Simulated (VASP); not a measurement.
# CH in VASP: single point with PBE

Aim: the single point of CH with PBE.

Everything below comes from runs of VASP 6.6.1. Logs are shortened: lines on timing, memory, paths and dates and some standing lists are left out, and cuts for length are marked.

## 1. The cell of the first run

The cell holds a molecule in a box, 2 atoms: a = 15.000 Å, b = 15.500 Å, c = 16.000 Å, α = 90.00°, β = 90.00°, γ = 90.00°.

## 2. Single point, PBE, collinear spin

File INCAR:

```
PREC = Accurate
ENCUT = 520
EDIFF = 1E-6
ISMEAR = 0
SIGMA = 0.005
LREAL = False
LASPH = True
NELM = 200
ALGO = Normal
ISIF = 2
LWAVE = False
LCHARG = False
ISPIN = 2
MAGMOM = 1 0
LORBIT = 11
GGA = PE
NBANDS = 14
ISYM = 0
GGA_COMPAT = False
NELMDL = -8
```

File KPOINTS:

```
Automatic mesh
0
Gamma
  1 1 1
```

File POSCAR:

```
HC
1.0
   15.0000000000      0.0000000000      0.0000000000
    0.0000000000     15.5000000000      0.0000000000
    0.0000000000      0.0000000000     16.0000000000
C H
1 1
Direct
    0.5019157793      0.4989846379      0.4645626801
    0.4980842207      0.5010153621      0.5354373199
```

Potentials or basis: VASP PAW PBE potentials, release 64 (C, H).

Launch:

```sh
cat potpaw_PBE.64/C/POTCAR potpaw_PBE.64/H/POTCAR > POTCAR
mpirun -np 1 vasp_gam > vasp.out
```

OUTCAR:

```text
PREC = Accurate
   ENCUT = 520
   EDIFF = 1E-6
   ISMEAR = 0
   LREAL = False
   LASPH = True
   NELM = 200
   ISIF = 2
   ISPIN = 2
   LORBIT = 11
   GGA = PE
   ISYM = 0
   NELMDL = -8

 ion  position               nearest neighbor table
   1  0.502  0.499  0.465-   2 1.14
   2  0.498  0.501  0.535-   1 1.14

IMPORTANT INFORMATION: All symmetrisations will be switched off!
NOSYMM: (Re-)initialisation of all symmetry stuff for point group C_1.

----------------------------------------------------------------------------------------

                                     Primitive cell

  volume of cell :    3720.0000

  direct lattice vectors                    reciprocal lattice vectors
    15.000000000  0.000000000  0.000000000     0.066666667  0.000000000  0.000000000
     0.000000000 15.500000000  0.000000000     0.000000000  0.064516129  0.000000000
     0.000000000  0.000000000 16.000000000     0.000000000  0.000000000  0.062500000

  length of vectors
    15.000000000 15.500000000 16.000000000     0.066666667  0.064516129  0.062500000

  position of ions in fractional coordinates (direct lattice)
     0.501915779  0.498984638  0.464562680
     0.498084221  0.501015362  0.535437320

  ion indices of the primitive-cell ions
   primitive index   ion index
                 1           1
                 2           2

----------------------------------------------------------------------------------------

 KPOINTS: Automatic mesh

Automatic generation of k-mesh.
 Grid dimensions read from file:
 generate k-points for:    1    1    1

 Generating k-lattice:

  Cartesian coordinates                     Fractional coordinates (reciprocal lattice)
     0.066666667  0.000000000  0.000000000     1.000000000  0.000000000  0.000000000
     0.000000000  0.064516129  0.000000000     0.000000000  1.000000000  0.000000000
     0.000000000  0.000000000  0.062500000     0.000000000  0.000000000  1.000000000

  Length of vectors
     0.066666667  0.064516129  0.062500000

  Shift w.r.t. Gamma in fractional coordinates (k-lattice)
     0.000000000  0.000000000  0.000000000

 Subroutine IBZKPT returns following result:
 ===========================================

 Found      1 irreducible k-points:

 Following reciprocal coordinates:
            Coordinates               Weight
  0.000000  0.000000  0.000000      1.000000
   k-points           NKPTS =      1   k-points in BZ     NKDIM =      1   number of bands    NBANDS=     14
   number of dos      NEDOS =    301   number of ions     NIONS =      2
   total plane-waves  NPLWV = ******
   dimension x,y,z NGX =   112 NGY =  120 NGZ =  120
   dimension x,y,z NGXF=   224 NGYF=  240 NGZF=  240
   ions per type =               1   1
   NGX,Y,Z   is equivalent  to a cutoff of  12.41, 12.87, 12.47 a.u.
   NGXF,Y,Z  is equivalent  to a cutoff of  24.83, 25.74, 24.94 a.u.
 SYSTEM =  unknown system
   PREC   = accura    normal or accurate (medium, high low for compatibility)
   ISTART =      0    job   : 0-new  1-cont  2-samecut
   ICHARG =      2    charge: 1-file 2-atom 10-const
   ISPIN  =      2    spin polarized calculation?
   LNONCOLLINEAR =      F non collinear calculations
   LSORBIT =      F    spin-orbit coupling
   LASPH  =      T    aspherical Exc in radial PAW
   ENCUT  =  520.0 eV  38.22 Ry    6.18 a.u.  27.89 28.82 29.75*2*pi/ulx,y,z
   NELM   =    200;   NELMIN=  2; NELMDL= -8     # of ELM steps
   EDIFF  = 0.1E-05   stopping-criterion for ELM
   LREAL  =      F    real-space projection
   EDIFFG = 0.1E-04   stopping-criterion for IOM
   NSW    =      0    number of steps for IOM
   IBRION =     -1    ionic relax: 0-MD 1-quasi-New 2-CG
   NFREE  =      0    steps in history (QN), initial steepest desc. (CG)
   ISIF   =      2    stress and relaxation
   ISYM   =      0    0-nonsym 1-usesym 2-fastsym
   POTIM  = 0.5000    time-step for ionic-motion
   TEBEG  =    0.0;   TEEND  =   0.0 temperature during run
   PSTRESS=    0.0 pullay stress
   NELECT =       5.0000    total number of electrons
   NUPDOWN=      -1.0000    fix difference up-down
   EMIN   =  10.00;   EMAX   =-10.00  energy-range for DOS
   EFERMI =   0.00;   METHOD = LEGACY
   ISMEAR =     0;   SIGMA  =   0.01  broadening in eV -4-tet -1-fermi 0-gaus
   EFERMI_NEDOS =   21; number of points for ismear=-14 and -15
   IALGO  =     38    algorithm
   IMIX   =      4    mixing-type and parameters
     AMIX     =   0.40;   BMIX     =  1.00
     AMIX_MAG =   1.60;   BMIX_MAG =  1.00
  volume/ion in A,a.u.               =    1860.00     12551.90
  Fermi-wavevector in a.u.,A,eV,Ry     =   0.180669  0.341415  0.444112  0.032641
  Thomas-Fermi vector in A             =   0.906350
   LORBIT       =     11    0 simple, 1 ext, 2 COOP (PROOUT), +10 PAW based schemes
   GGA     = PE    functional components
   LHFCALC =     F    Hartree Fock is set to
   AEXX    =    0.0000 exact exchange contribution
   IVDW    =     0    specifies the selected vdW correction
   LEPSILON=     F    determine dielectric tensor
   LRPA    =     F    only Hartree local field effects (RPA)
 spin polarized calculation
 Gauss-broadening in eV      SIGMA  =   0.01
  energy-cutoff  :      520.00
  volume of cell :     3720.00
 maximum number of plane-waves:     50071
 NGX is ok and might be reduce to   112

 number of electron       5.0000001 magnetization       1.0000000

 Free energy of the ion-electron system (eV)
  ---------------------------------------------------
  ext. energy  EPLUGINS =         0.00000000
  ---------------------------------------------------
  free energy    TOTEN  =        -6.17274584 eV

  energy without entropy =       -6.17274584  energy(sigma->0) =       -6.17274584

 E-fermi :  -5.8690     XC(G=0):  -0.1856

 val. band max:       -5.9243639439   @ k =   0.0000   0.0000   0.0000
 cond. band min:      -5.3285943894   @ k =   0.0000   0.0000   0.0000
 fundamental gap:      0.5957695545
 Fermi energy:        -5.8690024383

 spin component 1

 k-point     1 :       0.0000    0.0000    0.0000
  band No.  band energies     occupation
      1     -16.0209      1.00000
      2      -7.6332      1.00000
      3      -5.9244      1.00000
      4      -5.3286      0.00000
      5      -0.4729      0.00000
      6       0.1730      0.00000
      7       0.4297      0.00000
      8       0.4503      0.00000
      9       0.5201      0.00000
     10       0.5609      0.00000
     11       0.6177      0.00000
     12       0.9130      0.00000
     13       0.9798      0.00000
     14       1.0642      0.00000
 Fermi energy:        -5.8690024383

 spin component 2

 k-point     1 :       0.0000    0.0000    0.0000
  band No.  band energies     occupation
      1     -15.0240      1.00000
      2      -7.1663      1.00000
      3      -4.8279      0.00000
      4      -3.3083      0.00000
      5      -0.2802      0.00000
      6       0.2194      0.00000
      7       0.4973      0.00000
      8       0.5571      0.00000
      9       0.5780      0.00000
     10       0.6087      0.00000
     11       0.6319      0.00000
     12       0.9369      0.00000
     13       1.1059      0.00000
     14       1.1107      0.00000

------------------------ aborting loop because EDIFF is reached ----------------------------------------

  FORCE on cell =-STRESS in cart. coord.  units (eV):
  Direction    XX          YY          ZZ          XY          YZ          ZX
  --------------------------------------------------------------------------------------
  -------------------------------------------------------------------------------------
  Total       -0.0205186     -0.0238826      0.0129818      0.0004418      0.0018866     -0.0019944
  in kB       -0.0088372     -0.0102861      0.0055912      0.0001903      0.0008125     -0.0008590
  external PRESSURE =      -0.0045107 kB  Pullay stress =       0.0000000 kB

 VOLUME and BASIS-vectors are now :
 -----------------------------------------------------------------------------
  energy-cutoff  :      520.00
  volume of cell :     3720.00
      direct lattice vectors                 reciprocal lattice vectors
    15.000000000  0.000000000  0.000000000     0.066666667  0.000000000  0.000000000
     0.000000000 15.500000000  0.000000000     0.000000000  0.064516129  0.000000000
     0.000000000  0.000000000 16.000000000     0.000000000  0.000000000  0.062500000

 POSITION                                       TOTAL-FORCE (eV/Angst)
 -----------------------------------------------------------------------------------
      7.52874      7.73426      7.43300         0.002049     -0.001721     -0.033304
      7.47126      7.76574      8.56700        -0.002049      0.001721      0.033304
 -----------------------------------------------------------------------------------
    total drift:                               -0.000188     -0.000063      0.000092

  FREE ENERGIE OF THE ION-ELECTRON SYSTEM (eV)
  ---------------------------------------------------
  free  energy   TOTEN  =        -6.1727458352 eV

  energy  without entropy=       -6.1727458352  energy(sigma->0) =       -6.17274584

 total charge

# of ion       s       p       d       tot
------------------------------------------
    1        1.010   1.110   0.000   2.120
    2        0.629   0.040   0.000   0.669
--------------------------------------------------
tot          1.638   1.150   0.000   2.789

 magnetization (x)

# of ion       s       p       d       tot
------------------------------------------
    1        0.022   0.466   0.000   0.488
    2       -0.011   0.007   0.000  -0.004
--------------------------------------------------
tot          0.011   0.474   0.000   0.485
```

It took 17 min on 1 thread of Intel Xeon (Emerald Rapids), shared host; peak memory 3.6 GiB.

Results:

| Item | Value |
| --- | --- |
| Free energy | -6.1727 eV |
| Largest force | 0.033 eV/Å |
| Gap between the frontier levels | 0.60 eV |
| Net moment | 1.00 μB per cell |
| Site moments | C +0.49; H -0.00 μB |
| Valence electrons inside the program's atomic spheres | C 2.12; H 0.67 |

Forces in eV/Å, atoms in the order of the input:
```
C    0.002 -0.002 -0.033
H   -0.002  0.002  0.033
```
